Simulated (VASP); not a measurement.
# BAs in VASP: single point with PBE+D3(BJ)

Aim: the single point of BAs with PBE+D3(BJ).

All numbers are computed with VASP 6.6.1; they aren't measurements. Logs are shortened: lines on timing, memory, paths and dates and some standing lists are left out, and cuts for length are marked.

**1. The cell of the first run**

The cell holds a slab with vacuum, 4 atoms: a = 3.375 Å, b = 3.375 Å, c = 17.500 Å, α = 90.00°, β = 90.00°, γ = 120.00°.

**2. Single point, PBE+D3(BJ)**

INCAR

```
SYSTEM = BAs
  PREC = Accurate
  ENCUT = 420
  EDIFF = 1E-6
  ISMEAR = 0
  SIGMA = 0.05
  LREAL = .FALSE.
  LASPH = .TRUE.
  NELM = 120
  ALGO = Normal
  ISIF = 2
  LWAVE = .FALSE.
  LCHARG = .FALSE.
  LDIPOL = .TRUE.
  IDIPOL = 3
  DIPOL = 0.5 0.5 0.359
  GGA = PE
  IVDW = 12
  NBANDS = 16
  GGA_COMPAT = .FALSE.
  NELMDL = -8
```

KPOINTS

```
Automatic mesh
0
G
  9 9 1
  0 0 0
```

POSCAR

```
BAs
1.0
    3.3752582386      0.0000000000      0.0000000000
   -1.6876291193      2.9230593790      0.0000000000
    0.0000000000      0.0000000000     17.5000000000
B As
2 2
Direct
    0.3333333333      0.6666666667      0.2571428571
    0.3333333333      0.6666666667      0.4617142857
    0.6666666667      0.3333333333      0.2571428571
    0.6666666667      0.3333333333      0.4617142857
```

Potentials or basis: VASP PAW PBE potentials, release 64 (B, As).

Launch:

```
cat potpaw_PBE.64/B/POTCAR potpaw_PBE.64/As/POTCAR > POTCAR
mpirun -np 1 vasp_std > vasp.out
```

OUTCAR:

```text
SYSTEM = BAs
   PREC = Accurate
   ENCUT = 420
   EDIFF = 1E-6
   ISMEAR = 0
   LREAL = .FALSE.
   LASPH = .TRUE.
   NELM = 120
   ISIF = 2
   GGA = PE
   IVDW = 12
   NELMDL = -8
 IVDW          = 12

 ion  position               nearest neighbor table
   1  0.333  0.667  0.257-   3 1.95   3 1.95   3 1.95
   2  0.333  0.667  0.462-   4 1.95   4 1.95   4 1.95
   3  0.667  0.333  0.257-   1 1.95   1 1.95   1 1.95
   4  0.667  0.333  0.462-   2 1.95   2 1.95   2 1.95

  LATTYP: Found a hexagonal cell.
 ALAT       =     3.3752582386
 C/A-ratio  =     5.1847884704

  Lattice vectors:

 A1 = (   3.3752582386,   0.0000000000,   0.0000000000)
 A2 = (  -1.6876291193,   2.9230593790,   0.0000000000)
 A3 = (   0.0000000000,   0.0000000000,  17.5000000000)

Analysis of symmetry for initial positions (statically):
=====================================================================
 Subroutine PRICEL returns:
 Original cell was already a primitive cell.

 Routine SETGRP: Setting up the symmetry group for a
 hexagonal supercell.

 Subroutine GETGRP returns: Found 12 space group operations
 (whereof  6 operations were pure point group operations)
 out of a pool of 24 trial point group operations.

The static configuration has the point symmetry C_3v.
 The point group associated with its full space group is D_3h.

Analysis of symmetry for dynamics (positions and initial velocities):
=====================================================================
 Subroutine PRICEL returns:
 Original cell was already a primitive cell.

 Routine SETGRP: Setting up the symmetry group for a
 hexagonal supercell.

 Subroutine GETGRP returns: Found 12 space group operations
 (whereof  6 operations were pure point group operations)
 out of a pool of 24 trial point group operations.

The dynamic configuration has the point symmetry C_3v.
 The point group associated with its full space group is D_3h.

 Subroutine INISYM returns: Found 12 space group operations
 (whereof  6 operations are pure point group operations),
 and found     1 'primitive' translations

----------------------------------------------------------------------------------------

                                     Primitive cell

  volume of cell :     172.6564

  direct lattice vectors                    reciprocal lattice vectors
     3.375258239  0.000000000  0.000000000     0.296273627  0.171053658  0.000000000
    -1.687629119  2.923059379  0.000000000     0.000000000  0.342107316  0.000000000
[... 86 lines left out ...]
   PSTRESS=    0.0 pullay stress
   NELECT =      16.0000    total number of electrons
   NUPDOWN=      -1.0000    fix difference up-down
   EMIN   =  10.00;   EMAX   =-10.00  energy-range for DOS
   EFERMI =   0.00;   METHOD = LEGACY
   ISMEAR =     0;   SIGMA  =   0.05  broadening in eV -4-tet -1-fermi 0-gaus
   EFERMI_NEDOS =   21; number of points for ismear=-14 and -15
   IALGO  =     38    algorithm
   IMIX   =      4    mixing-type and parameters
     AMIX     =   0.40;   BMIX     =  1.00
     AMIX_MAG =   1.60;   BMIX_MAG =  1.00
  volume/ion in A,a.u.               =      43.16       291.29
  Fermi-wavevector in a.u.,A,eV,Ry     =   0.740833  1.399972  7.467343  0.548834
  Thomas-Fermi vector in A             =   1.835330
   LORBIT       =      0    0 simple, 1 ext, 2 COOP (PROOUT), +10 PAW based schemes
   GGA     = PE    functional components
   LHFCALC =     F    Hartree Fock is set to
   AEXX    =    0.0000 exact exchange contribution
   IVDW    =    12    specifies the selected vdW correction
   LEPSILON=     F    determine dielectric tensor
   LRPA    =     F    only Hartree local field effects (RPA)
 non-spin polarized calculation
 Gauss-broadening in eV      SIGMA  =   0.05
  energy-cutoff  :      420.00
  volume of cell :      172.66
 maximum number of plane-waves:      3407
 NGX is ok and might be reduce to    24
   NGX = 11   NGY = 11   NGZ = 59

 dipolmoment           0.000000      0.000000      0.000069 electrons x Angstroem

 number of electron      15.9999999 magnetization

 dipolmoment           0.000000      0.000000     -0.000001 electrons x Angstroem

 Free energy of the ion-electron system (eV)
  ---------------------------------------------------
  ext. energy  EPLUGINS =         0.00000000
  ---------------------------------------------------
  free energy    TOTEN  =       -21.10317960 eV

  energy without entropy =      -21.10317960  energy(sigma->0) =      -21.10317960

 E-fermi :  -1.1447     XC(G=0):  -4.3551

 val. band max:       -1.4047013346   @ k =   0.3333   0.3333   0.0000
 cond. band min:      -0.8761930895   @ k =   0.4444   0.1111   0.0000
 fundamental gap:      0.5285082451
 Fermi energy:        -1.1446545805

 k-point     1 :       0.0000    0.0000    0.0000
  band No.  band energies     occupation
      1     -15.5886      2.00000
      2     -15.3173      2.00000
      3      -6.2976      2.00000
      4      -4.7480      2.00000
      5      -3.1502      2.00000
      6      -3.1502      2.00000
[... 205 lines left out ...]
      3      -9.6152      2.00000
      4      -9.3756      2.00000
      5      -7.7063      2.00000
      6      -7.5045      2.00000
[... 8 lines left out ...]
     15       6.7267      0.00000
     16       7.5255      0.00000

------------------------ aborting loop because EDIFF is reached ----------------------------------------

 vacuum level on the upper side and lower side of the slab       (xc-potential included)        -0.147        -0.148

 Edisp (eV)   -0.75585

 E8    (eV) :    -0.3107

  FORCE on cell =-STRESS in cart. coord.  units (eV):
  Direction    XX          YY          ZZ          XY          YZ          ZX
  --------------------------------------------------------------------------------------
  -------------------------------------------------------------------------------------
  Total      -0.11483    -0.11483     1.31486     0.00000     0.00000     0.00000
  in kB      -1.06560    -1.06560    12.20135     0.00000     0.00000     0.00000
  external pressure =        3.36 kB  Pullay stress =        0.00 kB

 VOLUME and BASIS-vectors are now :
 -----------------------------------------------------------------------------
  energy-cutoff  :      420.00
  volume of cell :      172.66
      direct lattice vectors                 reciprocal lattice vectors
     3.375258239  0.000000000  0.000000000     0.296273627  0.171053658  0.000000000
    -1.687629119  2.923059379  0.000000000     0.000000000  0.342107316  0.000000000
     0.000000000  0.000000000 17.500000000     0.000000000  0.000000000  0.057142857

 POSITION                                       TOTAL-FORCE (eV/Angst)
 -----------------------------------------------------------------------------------
     -0.00000      1.94871      4.50000         0.000000     -0.000000     -0.159376
     -0.00000      1.94871      8.08000         0.000000     -0.000000      0.159376
      1.68763      0.97435      4.50000        -0.000000      0.000000     -0.214002
      1.68763      0.97435      8.08000        -0.000000      0.000000      0.214002
 -----------------------------------------------------------------------------------
    total drift:                                0.000001     -0.000001     -0.000033

  FREE ENERGIE OF THE ION-ELECTRON SYSTEM (eV)
  ---------------------------------------------------
  free  energy   TOTEN  =       -21.8590296139 eV

  energy  without entropy=      -21.8590296139  energy(sigma->0) =      -21.85902961

 vacuum level on the upper side and lower side of the slab         3.308         3.308
```

OSZICAR:

```text
N       E                     dE             d eps       ncg     rms          rms(c)
DAV:   1     0.704618660003E+02    0.70462E+02   -0.47659E+03   384   0.629E+02
DAV:   2    -0.156084206657E+02   -0.86070E+02   -0.76662E+02   520   0.130E+02
DAV:   3    -0.223581265484E+02   -0.67497E+01   -0.66606E+01   504   0.421E+01
[... 14 lines left out ...]
DAV:  18    -0.211030740531E+02   -0.17225E-03   -0.11729E-05   480   0.142E-02    0.367E-03
DAV:  19    -0.211031575213E+02   -0.83468E-04   -0.74343E-06   456   0.846E-03    0.627E-03
DAV:  20    -0.211031716743E+02   -0.14153E-04   -0.89161E-07   432   0.361E-03    0.449E-04
DAV:  21    -0.211031792823E+02   -0.76080E-05   -0.63458E-07   408   0.231E-03    0.133E-03
DAV:  22    -0.211031796027E+02   -0.32039E-06   -0.24020E-08   392   0.631E-04
   1 F= -.21859030E+02 E0= -.21859030E+02  d E =-.187652E-14
```

Wall time 43 s (1 thread of Intel Xeon (Emerald Rapids), shared host); peak memory 0.24 GiB.

Results:

```yaml
Free_energy: -21.8590 eV
Largest_force: 0.214 eV/Å
Band_gap_on_the_k_mesh: 0.53 eV (least direct gap 0.58 eV)
Dispersion_energy_per_atom: -0.189 eV
```

Forces on the atoms (eV/Å):
```
B    0.000  0.000 -0.159
B    0.000  0.000  0.159
As   0.000  0.000 -0.214
As   0.000  0.000  0.214
```

Caveat: semilocal functionals underestimate gaps, and a narrow one can read as zero.
